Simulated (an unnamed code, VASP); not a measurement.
## One calculation of KF, two programs

The input INCAR:

```
  PREC = Accurate
  ENCUT = 600
  EDIFF = 1E-6
  ISMEAR = 0
  SIGMA = 0.1
  LREAL = False
  LASPH = True
  NELM = 120
  ALGO = Normal
  ISIF = 2
  LWAVE = False
  LCHARG = False
  GGA = PE
  NBANDS = 15
  GGA_COMPAT = False
```

The input KPOINTS:

```
Automatic mesh
0
Gamma
  6 6 6
```

The input POSCAR:

```
KF
1.0
   -1.9753652800      2.5705884700      1.8748038800
    1.9753652800     -2.5705884700      1.8748038800
    1.9753652800      2.5705884700     -1.8748038800
K F
1 1
Direct
    0.0767486800      0.0767486800      0.0000000000
    0.4232513200      0.9232513200      0.5000000000
```

Input for the unnamed code:

```yaml
crystal:
  lattice:
    - [-1.97536528, 2.57058847, 1.87480388]
    - [1.97536528, -2.57058847, 1.87480388]
    - [1.97536528, 2.57058847, -1.87480388]
  atoms:
    - { symbol: K, position: [0.07674868, 0.07674868, 0.0] }
    - { symbol: F, position: [0.42325132, 0.92325132, 0.5] }
basis:
  ecutwfc: 420
kpoints:
  mp_grid: { grid: [6, 6, 6] }
hamiltonian:
  xc: pbe
scf:
  occupations: { method: gaussian, width: 0.1 }
  lower_state_search: "off"
output:
  forces: true
  stress: true
  eigenvalues: true
```

Alike in both runs: task single point; functional PBE; k mesh 6 × 6 × 6; occupations gaussian, width 0.1 eV; no spin polarisation.

|  | VASP | unnamed code |
| --- | --- | --- |
| version | VASP 6.6.1 | unnamed code |
| potentials or method | VASP PAW PBE potentials, release 64 (K_sv, F) | scalar-relativistic, plane waves, PAW |
| plane-wave cutoff (eV) | 600 | 420 |
| valence electrons in the cell | 16 | 16 |

The unnamed code gave:

| Quantity | Value |
| --- | --- |
| gap on the k mesh at the Fermi level (eV) | 6.16 |
| least direct gap on the mesh (eV) | 6.21 |
| pressure (GPa) | 5.2 |
| traceless stress, the component that is largest in VASP (GPa) | 3.46 |
| rms of the force components (eV/Å) | 0.479 |

Which values does VASP return?

gap on the k mesh at the Fermi level (eV): 6.15; least direct gap on the mesh (eV): 6.19; pressure (GPa): 5.3; traceless stress, the component that is largest in VASP (GPa): 3.64; rms of the force components (eV/Å): 0.499.

Atom by atom the forces differ by 0.019 eV/Å (rms over components).

Run times:

|  | unnamed code | VASP |
| --- | --- | --- |
| wall time | 0.88 s | not given |
| run on | 1 thread | 1 core |
| processor | Intel Xeon 6975P-C (Granite Rapids) | Intel Xeon 8259CL |
| launch command | `dft run input.yaml --threads 1 --pin off --max-ram 2560MiB --backend cpu --events-out ev --progress --plain --runs-dir out` | `mpirun -np 1 vasp_std > vasp.out` |

Each time is that of a single run on a shared host, so it is rough. A run may also have computed things that aren't shown. The unnamed code was a development build. These times show the scale of the cost.
